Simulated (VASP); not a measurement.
# Co (P6_3/mmc) in VASP: notebook

Runs on Co. Level: BLYP. Tasks: single point, relaxation of cell and atoms.

Program: VASP 6.6.1. These are calculated values, not measurements. Logs are shortened: lines on timing, memory, paths and dates and some standing lists are left out, and cuts for length are marked.

**1. The cell of the first run**

It takes space group P6_3/mmc (No. 194, hexagonal). The conventional cell has a = 2.496 Å, b = 2.496 Å, c = 4.016 Å, α = 90.00°, β = 90.00°, γ = 120.00°. Co (site symmetry -6m2) has 12 Co at 2.47 to 2.50 Å within 3.3 Å.

**2. Single point, BLYP**

File INCAR:

```
  PREC = Accurate
  ENCUT = 520
  EDIFF = 1E-6
  ISMEAR = -1
  SIGMA = 0.1
  LREAL = F
  LASPH = T
  NELM = 100
  ALGO = Normal
  ISIF = 2
  LWAVE = F
  LCHARG = T
  GGA = B5
  ALDAX = 1.0
  AGGAX = 1.0
  AGGAC = 1.0
  ALDAC = 0.0
  LELF = T
  LVHAR = T
  NBANDS = 16
```

File KPOINTS:

```
regular mesh
0
Gamma
  14 14 8
```

File POSCAR:

```
Co
1.0
    2.4961330169      0.0000000000      0.0000000000
   -1.2480665084      2.1617146039      0.0000000000
    0.0000000000      0.0000000000      4.0155290719
Co
2
Direct
    0.3333333333      0.6666666667      0.2500000000
    0.6666666667      0.3333333333      0.7500000000
```

Potentials or basis: VASP PAW PBE potentials, release 64 (Co).

On the command line:

```bash
> cat potpaw_PBE.64/Co/POTCAR > POTCAR
> mpirun -np 1 vasp_std > vasp.out
```

OUTCAR:

```text
PREC = Accurate
   ENCUT = 520
   EDIFF = 1E-6
   ISMEAR = -1
   LREAL = F
   LASPH = T
   NELM = 100
   ISIF = 2
   GGA = B5

 ion  position               nearest neighbor table
   1  0.333  0.667  0.250-   2 2.47   2 2.47   2 2.47   2 2.47   2 2.47   2 2.47
   2  0.667  0.333  0.750-   1 2.47   1 2.47   1 2.47   1 2.47   1 2.47   1 2.47

  LATTYP: Found a hexagonal cell.
 ALAT       =     2.4961330169
 C/A-ratio  =     1.6086999550

  Lattice vectors:

 A1 = (   2.4961330169,   0.0000000000,   0.0000000000)
 A2 = (  -1.2480665084,   2.1617146039,   0.0000000000)
 A3 = (   0.0000000000,   0.0000000000,   4.0155290719)

Analysis of symmetry for initial positions (statically):
=====================================================================
 Subroutine PRICEL returns:
 Original cell was already a primitive cell.

 Routine SETGRP: Setting up the symmetry group for a
 hexagonal supercell.

 Subroutine GETGRP returns: Found 24 space group operations
 (whereof 12 operations were pure point group operations)
 out of a pool of 24 trial point group operations.

The static configuration has the point symmetry D_3d.
 The point group associated with its full space group is D_6h.

Analysis of symmetry for dynamics (positions and initial velocities):
=====================================================================
 Subroutine PRICEL returns:
 Original cell was already a primitive cell.

 Routine SETGRP: Setting up the symmetry group for a
 hexagonal supercell.

 Subroutine GETGRP returns: Found 24 space group operations
 (whereof 12 operations were pure point group operations)
 out of a pool of 24 trial point group operations.

The dynamic configuration has the point symmetry D_3d.
 The point group associated with its full space group is D_6h.

 Subroutine INISYM returns: Found 24 space group operations
 (whereof 12 operations are pure point group operations),
 and found     1 'primitive' translations

----------------------------------------------------------------------------------------

                                     Primitive cell

  volume of cell :      21.6675

  direct lattice vectors                    reciprocal lattice vectors
     2.496133017  0.000000000  0.000000000     0.400619676  0.231297878  0.000000000
    -1.248066508  2.161714604  0.000000000     0.000000000  0.462595755  0.000000000
     0.000000000  0.000000000  4.015529072     0.000000000  0.000000000  0.249033186

  length of vectors
     2.496133017  2.496133017  4.015529072     0.462595755  0.462595755  0.249033186

  position of ions in fractional coordinates (direct lattice)
     0.333333333  0.666666667  0.250000000
     0.666666667  0.333333333  0.750000000

  ion indices of the primitive-cell ions
   primitive index   ion index
                 1           1
                 2           2

----------------------------------------------------------------------------------------

 KPOINTS: regular mesh

Automatic generation of k-mesh.
 Grid dimensions read from file:
 generate k-points for:   14   14    8

 Generating k-lattice:

  Cartesian coordinates                     Fractional coordinates (reciprocal lattice)
     0.028615691  0.016521277  0.000000000     0.071428571  0.000000000  0.000000000
     0.000000000  0.033042554  0.000000000     0.000000000  0.071428571  0.000000000
     0.000000000  0.000000000  0.031129148     0.000000000  0.000000000  0.125000000

  Length of vectors
     0.033042554  0.033042554  0.031129148

  Shift w.r.t. Gamma in fractional coordinates (k-lattice)
     0.000000000  0.000000000  0.000000000

 Subroutine IBZKPT returns following result:
 ===========================================

 Found    120 irreducible k-points:

 Following reciprocal coordinates:
            Coordinates               Weight
  0.000000  0.000000  0.000000      1.000000
  0.071429  0.000000  0.000000      6.000000
  0.142857  0.000000  0.000000      6.000000
  0.214286  0.000000  0.000000      6.000000
  0.285714  0.000000  0.000000      6.000000
  0.357143  0.000000  0.000000      6.000000
[... 16 lines left out ...]
  0.285714  0.285714  0.000000      6.000000
  0.357143  0.285714  0.000000      6.000000
 [... further k-points ...]
   k-points           NKPTS =    120   k-points in BZ     NKDIM =    120   number of bands    NBANDS=     16
   number of dos      NEDOS =    301   number of ions     NIONS =      2
   total plane-waves  NPLWV =  12000
   dimension x,y,z NGX =    20 NGY =   20 NGZ =   30
   dimension x,y,z NGXF=    40 NGYF=   40 NGZF=   60
   ions per type =               2
   NGX,Y,Z   is equivalent  to a cutoff of  13.32, 13.32, 12.42 a.u.
   NGXF,Y,Z  is equivalent  to a cutoff of  26.64, 26.64, 24.84 a.u.
 SYSTEM =  unknown system
   PREC   = accura    normal or accurate (medium, high low for compatibility)
   ISTART =      0    job   : 0-new  1-cont  2-samecut
   ICHARG =      2    charge: 1-file 2-atom 10-const
   ISPIN  =      1    spin polarized calculation?
   LNONCOLLINEAR =      F non collinear calculations
   LSORBIT =      F    spin-orbit coupling
   LASPH  =      T    aspherical Exc in radial PAW
   ENCUT  =  520.0 eV  38.22 Ry    6.18 a.u.   4.64  4.64  7.47*2*pi/ulx,y,z
   NELM   =    100;   NELMIN=  2; NELMDL= -5     # of ELM steps
   EDIFF  = 0.1E-05   stopping-criterion for ELM
   LREAL  =      F    real-space projection
   EDIFFG = 0.1E-04   stopping-criterion for IOM
   NSW    =      0    number of steps for IOM
   IBRION =     -1    ionic relax: 0-MD 1-quasi-New 2-CG
   NFREE  =      0    steps in history (QN), initial steepest desc. (CG)
   ISIF   =      2    stress and relaxation
   ISYM   =      2    0-nonsym 1-usesym 2-fastsym
   POTIM  = 0.5000    time-step for ionic-motion
   TEBEG  =    0.0;   TEEND  =   0.0 temperature during run
   PSTRESS=    0.0 pullay stress
   NELECT =      18.0000    total number of electrons
   NUPDOWN=      -1.0000    fix difference up-down
   EMIN   =  10.00;   EMAX   =-10.00  energy-range for DOS
   EFERMI =   0.00;   METHOD = LEGACY
   ISMEAR =    -1;   SIGMA  =   0.10  broadening in eV -4-tet -1-fermi 0-gaus
   EFERMI_NEDOS =   21; number of points for ismear=-14 and -15
   IALGO  =     38    algorithm
   IMIX   =      4    mixing-type and parameters
     AMIX     =   0.40;   BMIX     =  1.00
     AMIX_MAG =   1.60;   BMIX_MAG =  1.00
  volume/ion in A,a.u.               =      10.83        73.11
  Fermi-wavevector in a.u.,A,eV,Ry     =   1.538967  2.908226 32.224313  2.368420
  Thomas-Fermi vector in A             =   2.645261
   LORBIT       =      0    0 simple, 1 ext, 2 COOP (PROOUT), +10 PAW based schemes
   GGA     = B5    functional components
   LHFCALC =     F    Hartree Fock is set to
   AEXX    =    0.0000 exact exchange contribution
   IVDW    =     0    specifies the selected vdW correction
   LEPSILON=     F    determine dielectric tensor
   LRPA    =     F    only Hartree local field effects (RPA)
 non-spin polarized calculation
  energy-cutoff  :      520.00
  volume of cell :       21.67
 maximum number of plane-waves:       596
 NGX is ok and might be reduce to    20
   NGX =  9   NGY =  9   NGZ = 15

 number of electron      17.9999994 magnetization

 Free energy of the ion-electron system (eV)
  ---------------------------------------------------
  ext. energy  EPLUGINS =         0.00000000
  ---------------------------------------------------
  free energy    TOTEN  =       -11.76945895 eV

  energy without entropy =      -11.57826348  energy(sigma->0) =      -11.67386122

 E-fermi :  10.6594     XC(G=0): -12.8262

 val. band max:       10.6548064489   @ k =   0.2143   0.2143   0.3750
 cond. band min:      10.6614820199   @ k =   0.3571   0.2857   0.2500
 fundamental gap:      0.0066755709
 Fermi energy:        10.6593609230

 k-point     1 :       0.0000    0.0000    0.0000
  band No.  band energies     occupation
      1       2.0005      2.00000
      2       6.1004      2.00000
      3       8.8854      2.00000
      4       8.9003      2.00000
      5       8.9003      2.00000
      6       9.2391      2.00000
[... 8 lines left out ...]
     15      35.3352      0.00000
     16      35.3352      0.00000

 k-point     2 :       0.0714    0.0000    0.0000
  band No.  band energies     occupation
      1       2.1797      2.00000
      2       6.2138      2.00000
      3       8.6864      2.00000
      4       8.9876      2.00000
      5       9.0707      2.00000
      6       9.1969      2.00000
[... 8 lines left out ...]
     15      33.5441      0.00000
     16      33.6431      0.00000

 k-point     3 :       0.1429    0.0000    0.0000
  band No.  band energies     occupation
      1       2.7043      2.00000
      2       6.5148      2.00000
      3       8.4331      2.00000
      4       8.8301      2.00000
      5       9.0480      2.00000
      6       9.2385      2.00000
[... 8 lines left out ...]
     15      31.5578      0.00000
     16      32.7713      0.00000

 k-point     4 :       0.2143    0.0000    0.0000
  band No.  band energies     occupation
      1       3.5295      2.00000
      2       6.8609      2.00000
      3       8.1401      2.00000
      4       8.2002      2.00000
      5       8.9181      2.00000
      6       9.1885      2.00000
[... 8 lines left out ...]
     15      29.6647      0.00000
     16      31.9996      0.00000
[... 324 lines left out ...]
 k-point    22 :       0.3571    0.2143    0.0000
  band No.  band energies     occupation
      1       7.0269      2.00000
      2       7.0357      2.00000
      3       7.1677      2.00000
      4       7.9161      2.00000
      5       8.5331      2.00000
      6       8.8001      2.00000
[... 8 lines left out ...]
     15      22.2673      0.00000
     16      25.0320      0.00000

 k-point    23 :       0.2857    0.2857    0.0000
  band No.  band energies     occupation
      1       7.0719      2.00000
      2       7.1479      2.00000
      3       7.4471      2.00000
      4       7.5891      2.00000
      5       8.4934      2.00000
      6       8.7788      2.00000
[... 8 lines left out ...]
     15      22.3765      0.00000
     16      26.1127      0.00000

 k-point    24 :       0.3571    0.2857    0.0000
  band No.  band energies     occupation
      1       7.0608      2.00000
      2       7.2811      2.00000
      3       7.3754      2.00000
      4       7.7138      2.00000
      5       8.5395      2.00000
      6       8.6569      2.00000
[... 8 lines left out ...]
     15      23.3904      0.00000
     16      24.7364      0.00000

 [... further k-points ...]

------------------------ aborting loop because EDIFF is reached ----------------------------------------

  FORCE on cell =-STRESS in cart. coord.  units (eV):
  Direction    XX          YY          ZZ          XY          YZ          ZX
  --------------------------------------------------------------------------------------
  -------------------------------------------------------------------------------------
  Total       -0.0186564     -0.0186564     -0.0274016     -0.0000000     -0.0000000      0.0000000
  in kB       -1.3795220     -1.3795220     -2.0261750     -0.0000000     -0.0000000      0.0000000
  external PRESSURE =      -1.5950730 kB  Pullay stress =       0.0000000 kB

 VOLUME and BASIS-vectors are now :
 -----------------------------------------------------------------------------
  energy-cutoff  :      520.00
  volume of cell :       21.67
      direct lattice vectors                 reciprocal lattice vectors
     2.496133017  0.000000000  0.000000000     0.400619676  0.231297878  0.000000000
    -1.248066508  2.161714604  0.000000000     0.000000000  0.462595755  0.000000000
     0.000000000  0.000000000  4.015529072     0.000000000  0.000000000  0.249033186

 POSITION                                       TOTAL-FORCE (eV/Angst)
 -----------------------------------------------------------------------------------
     -0.00000      1.44114      1.00388         0.000000      0.000000      0.000000
      1.24807      0.72057      3.01165        -0.000000      0.000000      0.000000
 -----------------------------------------------------------------------------------
    total drift:                               -0.000000     -0.000000     -0.000000

  FREE ENERGIE OF THE ION-ELECTRON SYSTEM (eV)
  ---------------------------------------------------
  free  energy   TOTEN  =       -11.7694589536 eV

  energy  without entropy=      -11.5782634793  energy(sigma->0) =      -11.67386122
```

Wall time 62 s (1 thread of AMD EPYC 7R43 (Zen 3), shared host); peak memory 0.12 GiB.

Results:

```
Free energy            : -11.7695 eV
Pressure               : -0.2 GPa
Band gap on the k mesh : zero (band 9 reaches 11.01 eV, above the bottom of band 10 at 9.56 eV)
```

Caveat: the PAW data sets were made with another functional, which shifts forces and pressure a little; the run has no spin polarisation.

**3. Relaxation of cell and atoms, BLYP**

This run uses another cell than the first one, of 11.07 Å³/atom, 1.022 times its volume.

File INCAR:

```
SYSTEM = Co
  PREC = Accurate
  ENCUT = 600
  EDIFF = 1E-6
  ISMEAR = -1
  SIGMA = 0.1
  LREAL = .False.
  LASPH = .True.
  NELM = 100
  ALGO = Normal
  ISIF = 3
  LWAVE = .False.
  LCHARG = .False.
  GGA = B5
  ALDAX = 1.0
  AGGAX = 1.0
  AGGAC = 1.0
  ALDAC = 0.0
  IBRION = 2
  NSW = 80
  EDIFFG = -0.01
```

File KPOINTS:

```
Automatic mesh
0
Gamma
  14 14 8
  0 0 0
```

File POSCAR:

```
Co
1.0
    2.5070990085      0.0000000000      0.0000000000
   -1.2535495042      2.1712114311      0.0000000000
    0.0000000000      0.0000000000      4.0686000000
Co
2
Direct
    0.3333333333      0.6666666667      0.2500000000
    0.6666666667      0.3333333333      0.7500000000
```

Potentials or basis: VASP PAW PBE potentials, release 64 (Co).

On the command line:

```bash
> cat potpaw_PBE.64/Co/POTCAR > POTCAR
> mpirun -np 1 vasp_std > vasp.out
```

Run time: 3.1 min. Hardware: 1 thread of AMD EPYC 7R43 (Zen 3), shared host; peak memory 0.14 GiB.

It converged, with:

```yaml
Free_energy: -11.7703 eV
Relaxed_volume: 10.82 Å³/atom
Relaxed_cell: a = 2.495 Å, b = 2.495 Å, c = 4.013 Å, α = 90.00°, β = 90.00°, γ = 120.00°
Space_group_after_relaxing_to_0.05_Å: P6_3/mmc (No. 194)
Energy_gained_by_relaxing: 4.3 meV/atom
Ionic_steps: 5
Pressure_after_relaxing: 0.0 GPa
Band_gap_on_the_k_mesh: zero (band 9 reaches 11.03 eV, above the bottom of band 10 at 9.57 eV)
```

Step by step:
```
step  energy change (eV)  largest force (eV/Å)  pressure (GPa)  volume (Å³)
   1              0.0000                0.0000           -4.73        22.15
   2              0.0005                0.0000            5.59        21.12
   3             -0.0082                0.0000            0.14        21.63
   4             -0.0085                0.0000           -0.02        21.64
   5             -0.0085                0.0000            0.00        21.64
```

Final structure:
```xyz
2
Lattice="2.4953 0.0000 0.0000 -1.2476 2.1610 0.0000 0.0000 0.0000 4.0134" Properties=species:S:1:pos:R:3 pbc="T T T"
Co    0.0000    1.4406    1.0034
Co    1.2476    0.7203    3.0101
```

Levels at points of the mesh, in eV from the Fermi level:
```csv
k point,band 6,band 7,band 8,band 9,band 10,band 11,band 12,band 13
"(0.00, 0.00, 0.00)",-1.42,-1.42,-1.08,-1.08,0.10,0.10,0.29,7.03
"(0.50, 0.00, 0.00)",-1.72,-1.36,0.23,0.35,0.40,1.99,3.90,10.15
"(0.00, 0.00, 0.50)",-1.84,-1.84,-1.84,-0.22,-0.22,-0.22,-0.22,15.62
"(0.50, 0.00, 0.50)",-0.94,-0.26,-0.26,0.33,0.33,2.04,2.04,7.82
```

Caveat: the PAW data sets were made with another functional, which shifts forces and pressure a little; the run has no spin polarisation. Spin polarisation is off, so any magnetic state and its effect on volume and gap are missing.

**4. Single point, BLYP**

File INCAR:

```
  AGGAC = 1.0
  AGGAX = 1.0
  ALDAC = 0.0
  ALDAX = 1.0
  ALGO = Normal
  EDIFF = 1E-6
  ENCUT = 520
  GGA = B5
  ISIF = 2
  ISMEAR = -1
  LASPH = True
  LCHARG = False
  LREAL = False
  LWAVE = False
  NBANDS = 16
  NELM = 60
  PREC = Accurate
  SIGMA = 0.1
```

File KPOINTS:

```
k-points
0
Gamma
  24 24 13
```

File POSCAR:

```
Co
1.0
    2.4961330169      0.0000000000      0.0000000000
   -1.2480665084      2.1617146039      0.0000000000
    0.0000000000      0.0000000000      4.0155290719
Co
2
Direct
    0.3333333333      0.6666666667      0.2500000000
    0.6666666667      0.3333333333      0.7500000000
```

On the command line:

```bash
> cat potpaw_PBE.64/Co/POTCAR > POTCAR
> mpirun -np 1 vasp_std > vasp.out
```

It took 2.5 min on 1 thread of AMD EPYC 7R43 (Zen 3), shared host; peak memory 0.2 GiB.

It converged, with:

```yaml
Free_energy: -11.7699 eV
Pressure: -0.2 GPa
Band_gap_on_the_k_mesh: zero (band 9 reaches 11.01 eV, above the bottom of band 10 at 9.58 eV)
```

Levels at points of the mesh, in eV from the Fermi level:
| k point | band 6 | band 7 | band 8 | band 9 | band 10 | band 11 | band 12 | band 13 |
| --- | --- | --- | --- | --- | --- | --- | --- | --- |
| (0.00, 0.00, 0.00) | -1.42 | -1.42 | -1.08 | -1.08 | 0.10 | 0.10 | 0.29 | 7.02 |
| (0.50, 0.00, 0.00) | -1.72 | -1.36 | 0.23 | 0.35 | 0.40 | 1.99 | 3.89 | 10.14 |

Caveat: the PAW data sets were made with another functional, which shifts forces and pressure a little; the run has no spin polarisation.

**5. The runs side by side**

| task | cell | k mesh | cutoff (eV) | gap on the mesh (eV) | pressure (GPa) |
| --- | --- | --- | --- | --- | --- |
| single point | a = 2.496, b = 2.496, c = 4.016 Å, angles 90.0, 90.0, 120.0°, 2 atoms | 14 × 14 × 8 | 520 | none | -0.2 |
| relaxation of cell and atoms | relaxed from a = 2.507, b = 2.507, c = 4.069 Å, angles 90.0, 90.0, 120.0°, 2 atoms | 14 × 14 × 8 | 600 | none | 0.0 |
| single point | a = 2.496, b = 2.496, c = 4.016 Å, angles 90.0, 90.0, 120.0°, 2 atoms | 24 × 24 × 13 | 520 | none | -0.2 |

Alike in all rows: level BLYP; potentials or basis VASP PAW PBE potentials, release 64 (Co); no spin polarisation; smearing fermi-dirac 0.1 eV.

Caveats: the PAW data sets were made with another functional, which shifts forces and pressure a little; the run has no spin polarisation.

Absolute energies hang on the potentials; compare differences alone.
